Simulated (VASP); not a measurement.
**ZnO2: single point with LDA**

Crystal: ZnO2.

```
Zn O
1.0
     4.82036    0.30071    0.30071
     0.30071    4.82036    0.30071
     0.30071    0.30071    4.82036
Zn O
4 8
Direct
  0.00000 0.50000 0.50000
  0.50000 0.50000 0.00000
  0.50000 0.00000 0.50000
  0.00000 0.00000 0.00000
  0.41241 0.08759 0.91241
  0.08759 0.91241 0.41241
  0.91241 0.41241 0.08759
  0.58759 0.58759 0.58759
  0.41241 0.41241 0.41241
  0.08759 0.58759 0.91241
  0.91241 0.08759 0.58759
  0.58759 0.91241 0.08759
```

```
Program             : VASP 6.6.1
Task                : single point
Functional          : LDA
Potentials or basis : VASP PAW LDA potentials, release 64 (Zn, O)
Cutoff              : 600 eV
k mesh              : 6 × 6 × 6
Occupations         : gaussian, width 0.05 eV
Spin                : no spin polarisation
```

The pressure is 3.3 GPa and the largest force is 1.799 eV/Å. The band gap on the k mesh is zero (bands 48 and 49 overlap by 0.20 eV).

Forces on the atoms (eV/Å):
```
Zn   0.000  0.000  0.000
Zn   0.000  0.000  0.000
Zn   0.000  0.000  0.000
Zn   0.000  0.000  0.000
O   -0.890  1.231 -0.964
O    1.231 -0.964 -0.890
O   -0.964 -0.890  1.231
O   -0.660 -0.660 -0.660
O    0.660  0.660  0.660
O    0.964  0.890 -1.231
O   -1.231  0.964  0.890
O    0.890 -1.231  0.964
```

Stress tensor (GPa, compression positive):
```
  3.27 -11.93 -11.93
-11.93   3.27 -11.93
-11.93 -11.93   3.27
```

Levels at points of the mesh, in eV from the Fermi level:
```tsv
k point	band 46	band 47	band 48	band 49	band 50	band 51
(0.00, 0.00, 0.00)	-0.49	0.07	0.07	0.23	2.70	4.16
(0.50, 0.00, 0.00)	-1.20	-0.49	-0.03	0.09	2.96	3.48
(0.50, 0.50, 0.00)	-1.39	-1.17	-1.09	0.27	3.40	3.41
(0.50, 0.50, 0.50)	-1.96	-1.61	-1.61	0.72	3.82	4.69
```

Run time: 5.8 min on 1 thread of Oxide Virtual Turin-like Processor, on a shared host, peak memory 0.31 GiB.

Caveat: the cell stands under pressure; semilocal functionals underestimate gaps, and a narrow one can read as zero; forces of over 1 eV/Å act on the atoms, so gaps and moduli don't describe the material at rest.
